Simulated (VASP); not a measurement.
A run of VASP 6.6.1 is set up as follows.

INCAR

```
SYSTEM = Fe
  PREC = Accurate
  ENCUT = 690
  EDIFF = 1E-6
  ISMEAR = -1
  SIGMA = 0.1
  LREAL = .False.
  LASPH = .True.
  NELM = 120
  ALGO = Normal
  ISIF = 2
  LWAVE = .False.
  LCHARG = .False.
  GGA = PE
  NBANDS = 23
  GGA_COMPAT = .False.
```

The input KPOINTS:

```
regular mesh
0
Gamma
  11 11 11
  0 0 0
```

File POSCAR:

```
Fe
1.0
    0.0000000000      2.4377993968      2.4377993968
    2.4377993968      0.0000000000      2.4377993968
    2.4377993968      2.4377993968      0.0000000000
Fe
2
Direct
    0.1250000000      0.1250000000      0.1250000000
    0.8750000000      0.8750000000      0.8750000000
```

Potentials or basis: VASP PAW PBE potentials, release 64 (Fe_sv).

Run with:

```console
$ cat potpaw_PBE.64/Fe_sv/POTCAR > POTCAR
$ mpirun -np 1 vasp_std > vasp.out
```

Q: Predict the band gap on the k mesh.

A: Zero (bands 16 and 17 overlap by 0.66 eV).

Q: What does it give for the pressure?

A: -1.2 GPa.

Caveat: the run has no spin polarisation. Spin polarisation is off, so any magnetic state and its effect on volume and gap are missing.

Time and hardware: the PBE single point behind this (2 atoms in its input) took 26 s (wall time) on one MPI rank of AMD EPYC 9R45 (Zen 5). The host was shared, so the time is rough.
